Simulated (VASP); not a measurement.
# Na (Im-3m) in VASP: relaxation of volume and atoms at fixed shape with r2SCAN

Aim: the relaxation of volume and atoms at fixed shape of Na with r2SCAN.

All numbers are computed with VASP 6.6.1; they aren't measurements. Logs are shortened: lines on timing, memory, paths and dates and some standing lists are left out, and cuts for length are marked.

### 1 The cell of the first run

The structure is cubic, space group Im-3m (No. 229). Conventional cell: a = 4.282 Å, b = 4.282 Å, c = 4.282 Å, α = 90.00°, β = 90.00°, γ = 90.00°. Within 4.9 Å of Na (site symmetry m-3m) lie 14 Na at 3.71 to 4.28 Å.

### 2 Relaxation of volume and atoms at fixed shape, r2SCAN

File POSCAR:

```
Na
1.0
   -2.1410000000      2.1410000000      2.1410000000
    2.1410000000     -2.1410000000      2.1410000000
    2.1410000000      2.1410000000     -2.1410000000
Na
1
Direct
    0.0000000000      0.0000000000      0.0000000000
```

File INCAR.step1:

```
PREC = Accurate
ENCUT = 550
ISMEAR = 1
SIGMA = 0.1
LREAL = False
LASPH = True
NELM = 120
GGA = PE
ALGO = Normal
EDIFF = 1E-5
LWAVE = True
LCHARG = False
GGA_COMPAT = False
IBRION = 2
ISIF = 3
EDIFFG = -0.005
NELMIN = 4
NSW = 100
```

File INCAR.step2:

```
PREC = Accurate
ENCUT = 550
EDIFF = 1E-7
ISMEAR = 1
SIGMA = 0.1
LREAL = False
LASPH = True
NELM = 120
ALGO = Normal
ISIF = 8
LWAVE = False
LCHARG = False
METAGGA = R2SCAN
LMIXTAU = True
IBRION = 2
NSW = 60
EDIFFG = -0.01
ISTART = 1
GGA_COMPAT = False
NELMIN = 4
```

File KPOINTS:

```
regular mesh
0
Gamma
  8 8 8
```

Potentials or basis: VASP PAW PBE potentials, release 64 (Na_pv).

Started as:

```console
cat potpaw_PBE.64/Na_pv/POTCAR > POTCAR
cp INCAR.step1 INCAR
mpirun -np 1 vasp_std > vasp.out
cp INCAR.step2 INCAR
mpirun -np 1 vasp_std > vasp.out
```

OUTCAR:

```text
PREC = Accurate
   ENCUT = 550
   EDIFF = 1E-7
   ISMEAR = 1
   LREAL = False
   LASPH = True
   NELM = 120
   ISIF = 8
   METAGGA = R2SCAN
   IBRION = 2
   NSW = 60
   EDIFFG = -0.01
   ISTART = 1
   NELMIN = 4

 ion  position               nearest neighbor table
   1  0.000  0.000  0.000-

  LATTYP: Found a body centered cubic cell.
 ALAT       =     4.2820000000

  Lattice vectors:

 A1 = (  -2.1410000000,   2.1410000000,   2.1410000000)
 A2 = (   2.1410000000,  -2.1410000000,   2.1410000000)
 A3 = (   2.1410000000,   2.1410000000,  -2.1410000000)

Analysis of symmetry for initial positions (statically):
=====================================================================
 Subroutine PRICEL returns:
 Original cell was already a primitive cell.

 Routine SETGRP: Setting up the symmetry group for a
 body centered cubic supercell.

 Subroutine GETGRP returns: Found 48 space group operations
 (whereof 48 operations were pure point group operations)
 out of a pool of 48 trial point group operations.

The static configuration has the point symmetry O_h .

Analysis of symmetry for dynamics (positions and initial velocities):
=====================================================================
 Subroutine PRICEL returns:
 Original cell was already a primitive cell.

 Routine SETGRP: Setting up the symmetry group for a
 body centered cubic supercell.

 Subroutine GETGRP returns: Found 48 space group operations
 (whereof 48 operations were pure point group operations)
 out of a pool of 48 trial point group operations.

The dynamic configuration has the point symmetry O_h .

 Subroutine INISYM returns: Found 48 space group operations
 (whereof 48 operations are pure point group operations),
 and found     1 'primitive' translations

----------------------------------------------------------------------------------------

                                     Primitive cell

  volume of cell :      39.2564

  direct lattice vectors                    reciprocal lattice vectors
    -2.141000000  2.141000000  2.141000000     0.000000000  0.233535731  0.233535731
     2.141000000 -2.141000000  2.141000000     0.233535731  0.000000000  0.233535731
     2.141000000  2.141000000 -2.141000000     0.233535731  0.233535731  0.000000000

  length of vectors
     3.708320779  3.708320779  3.708320779     0.330269398  0.330269398  0.330269398

  position of ions in fractional coordinates (direct lattice)
     0.000000000  0.000000000  0.000000000

  ion indices of the primitive-cell ions
   primitive index   ion index
                 1           1

----------------------------------------------------------------------------------------

 KPOINTS: regular mesh

Automatic generation of k-mesh.
 Grid dimensions read from file:
 generate k-points for:    8    8    8

 Generating k-lattice:

  Cartesian coordinates                     Fractional coordinates (reciprocal lattice)
     0.000000000  0.029191966  0.029191966     0.125000000  0.000000000  0.000000000
     0.029191966  0.000000000  0.029191966     0.000000000  0.125000000  0.000000000
     0.029191966  0.029191966  0.000000000     0.000000000  0.000000000  0.125000000

  Length of vectors
     0.041283675  0.041283675  0.041283675

  Shift w.r.t. Gamma in fractional coordinates (k-lattice)
     0.000000000  0.000000000  0.000000000

 Subroutine IBZKPT returns following result:
 ===========================================

 Found     29 irreducible k-points:

 Following reciprocal coordinates:
            Coordinates               Weight
  0.000000  0.000000  0.000000      1.000000
  0.125000  0.000000  0.000000     12.000000
  0.250000  0.000000  0.000000     12.000000
  0.375000  0.000000  0.000000     12.000000
  0.500000  0.000000  0.000000      6.000000
  0.125000  0.125000  0.000000     24.000000
[... 16 lines left out ...]
 -0.250000  0.250000  0.250000      6.000000
 -0.375000  0.375000  0.250000     24.000000
 [... further k-points ...]
   k-points           NKPTS =     29   k-points in BZ     NKDIM =     29   number of bands    NBANDS=      7
   number of dos      NEDOS =    301   number of ions     NIONS =      1
   total plane-waves  NPLWV =  21952
   dimension x,y,z NGX =    28 NGY =   28 NGZ =   28
   dimension x,y,z NGXF=    56 NGYF=   56 NGZF=   56
   ions per type =               1
   NGX,Y,Z   is equivalent  to a cutoff of  12.55, 12.55, 12.55 a.u.
   NGXF,Y,Z  is equivalent  to a cutoff of  25.11, 25.11, 25.11 a.u.
 SYSTEM =  unknown system
   PREC   = accura    normal or accurate (medium, high low for compatibility)
   ISTART =      1    job   : 0-new  1-cont  2-samecut
   ICHARG =      0    charge: 1-file 2-atom 10-const
   ISPIN  =      1    spin polarized calculation?
   LNONCOLLINEAR =      F non collinear calculations
   LSORBIT =      F    spin-orbit coupling
   LASPH  =      T    aspherical Exc in radial PAW
   ENCUT  =  550.0 eV  40.42 Ry    6.36 a.u.   7.09  7.09  7.09*2*pi/ulx,y,z
   NELM   =    120;   NELMIN=  4; NELMDL=  0     # of ELM steps
   EDIFF  = 0.1E-06   stopping-criterion for ELM
   LREAL  =      F    real-space projection
   EDIFFG = -.1E-01   stopping-criterion for IOM
   NSW    =     60    number of steps for IOM
   IBRION =      2    ionic relax: 0-MD 1-quasi-New 2-CG
   NFREE  =      1    steps in history (QN), initial steepest desc. (CG)
   ISIF   =      8    stress and relaxation
   ISYM   =      2    0-nonsym 1-usesym 2-fastsym
   POTIM  = 0.5000    time-step for ionic-motion
   TEBEG  =    0.0;   TEEND  =   0.0 temperature during run
   PSTRESS=    0.0 pullay stress
   NELECT =       7.0000    total number of electrons
   NUPDOWN=      -1.0000    fix difference up-down
   EMIN   =  10.00;   EMAX   =-10.00  energy-range for DOS
   EFERMI =   0.00;   METHOD = LEGACY
   ISMEAR =     1;   SIGMA  =   0.10  broadening in eV -4-tet -1-fermi 0-gaus
   EFERMI_NEDOS =   21; number of points for ismear=-14 and -15
   IALGO  =     38    algorithm
   IMIX   =      4    mixing-type and parameters
     AMIX     =   0.40;   BMIX     =  1.00
     AMIX_MAG =   1.60;   BMIX_MAG =  1.00
  volume/ion in A,a.u.               =      39.26       264.91
  Fermi-wavevector in a.u.,A,eV,Ry     =   0.921448  1.741284 11.552251  0.849066
  Thomas-Fermi vector in A             =   2.046866
   LORBIT       =      0    0 simple, 1 ext, 2 COOP (PROOUT), +10 PAW based schemes
   METAGGA = R2SCAN    functional components
   LHFCALC =     F    Hartree Fock is set to
   AEXX    =    0.0000 exact exchange contribution
   IVDW    =     0    specifies the selected vdW correction
   LEPSILON=     F    determine dielectric tensor
   LRPA    =     F    only Hartree local field effects (RPA)
 conjugate gradient relaxation of ions
 non-spin polarized calculation
 Methfessel and Paxton  Order N= 1 SIGMA  =   0.10
  energy-cutoff  :      550.00
  volume of cell :       39.26
 maximum number of plane-waves:      1168
   NGX = 15   NGY = 15   NGZ = 15

--------------------------------------- Ionic step        1  -------------------------------------------

 number of electron       7.0000011 magnetization

 Free energy of the ion-electron system (eV)
  ---------------------------------------------------
  ext. energy  EPLUGINS =         0.00000000
  ---------------------------------------------------
  free energy    TOTEN  =        -3.54263644 eV

  energy without entropy =       -3.54180860  energy(sigma->0) =       -3.54236049

------------------------ aborting loop because EDIFF is reached ----------------------------------------

  FORCE on cell =-STRESS in cart. coord.  units (eV):
  Direction    XX          YY          ZZ          XY          YZ          ZX
  --------------------------------------------------------------------------------------
  -------------------------------------------------------------------------------------
  Total       -0.0793243     -0.0793243     -0.0793243      0.0000000      0.0000000     -0.0000000
  in kB       -3.2374800     -3.2374800     -3.2374800      0.0000000      0.0000000     -0.0000000
  external PRESSURE =      -3.2374800 kB  Pullay stress =       0.0000000 kB
[... 90 lines left out ...]
  energy  without entropy=       -3.5427931957  energy(sigma->0) =       -3.54335270

--------------------------------------- Ionic step        4  -------------------------------------------

 number of electron       7.0000013 magnetization

 Free energy of the ion-electron system (eV)
  ---------------------------------------------------
  ext. energy  EPLUGINS =         0.00000000
  ---------------------------------------------------
  free energy    TOTEN  =        -3.54387085 eV

  energy without entropy =       -3.54302564  energy(sigma->0) =       -3.54358912

 E-fermi :   0.3861     XC(G=0):  -6.8258

 val. band max:        0.1800031953   @ k =   0.2500   0.2500   0.0000
 cond. band min:       0.4381271381   @ k =   0.3750   0.1250   0.0000
 fundamental gap:      0.2581239429
 Fermi energy:         0.3861257116

 k-point     1 :       0.0000    0.0000    0.0000
  band No.  band energies     occupation
      1     -25.7845      2.00000
      2     -25.7845      2.00000
      3     -25.7845      2.00000
      4      -3.1631      2.00000
      5      12.4615      0.00000
      6      12.4615      0.00000
      7      12.4615      0.00000
[... 221 lines left out ...]
 k-point    24 :      -0.3750    0.3750    0.2500
  band No.  band energies     occupation
      1     -25.8085      2.00000
      2     -25.7998      2.00000
      3     -25.7965      2.00000
      4       0.4542      0.09385
      5       4.7058      0.00000
      6       6.6448      0.00000
      7       7.3384      0.00000

 [... further k-points ...]

------------------------ aborting loop because EDIFF is reached ----------------------------------------

  FORCE on cell =-STRESS in cart. coord.  units (eV):
  Direction    XX          YY          ZZ          XY          YZ          ZX
  --------------------------------------------------------------------------------------
  -------------------------------------------------------------------------------------
  Total       -0.0090908     -0.0090908     -0.0090908      0.0000000     -0.0000000     -0.0000000
  in kB       -0.3801749     -0.3801749     -0.3801749      0.0000000     -0.0000000     -0.0000000
  external PRESSURE =      -0.3801749 kB  Pullay stress =       0.0000000 kB
[... 16 lines left out ...]
  FREE ENERGIE OF THE ION-ELECTRON SYSTEM (eV)
  ---------------------------------------------------
  free  energy   TOTEN  =        -3.5438708536 eV

  energy  without entropy=       -3.5430256441  energy(sigma->0) =       -3.54358912

 reached required accuracy - stopping structural energy minimisation
```

Run time: 5.1 min. Hardware: 1 thread of Intel Xeon 8481C, shared host; peak memory 0.15 GiB.

What came out:

```yaml
Free_energy: -3.5439 eV
Relaxed_volume: 38.31 Å³/atom
Relaxed_cell: a = 3.678 Å, b = 3.678 Å, c = 3.678 Å, α = 109.47°, β = 109.47°, γ = 109.47°
Space_group_after_relaxing_to_0.1_Å: Im-3m (No. 229)
Energy_gained_by_relaxing: 1.2 meV/atom
Ionic_steps: 4
Pressure_after_relaxing: 0.0 GPa
Band_gap_on_the_k_mesh: zero (an odd number of electrons rules out a gap without spin polarisation)
```

Step by step:
```
step  energy change (eV)  largest force (eV/Å)  pressure (GPa)  volume (Å³)
   1              0.0000                0.0000           -0.32        39.26
   2             -0.0008                0.0000           -0.17        38.81
   3             -0.0010                0.0000           -0.12        38.64
   4             -0.0012                0.0000           -0.04        38.31
```

Final structure:
```
Na
1.0
    -2.12368    2.12368    2.12368
     2.12368   -2.12368    2.12368
     2.12368    2.12368   -2.12368
Na
1
Direct
  0.00000 0.00000 0.00000
```

Caveat: the PAW data sets were made with another functional, which shifts forces and pressure a little.

The gap in the log of VASP goes by the Fermi energy; the results here count the filled bands.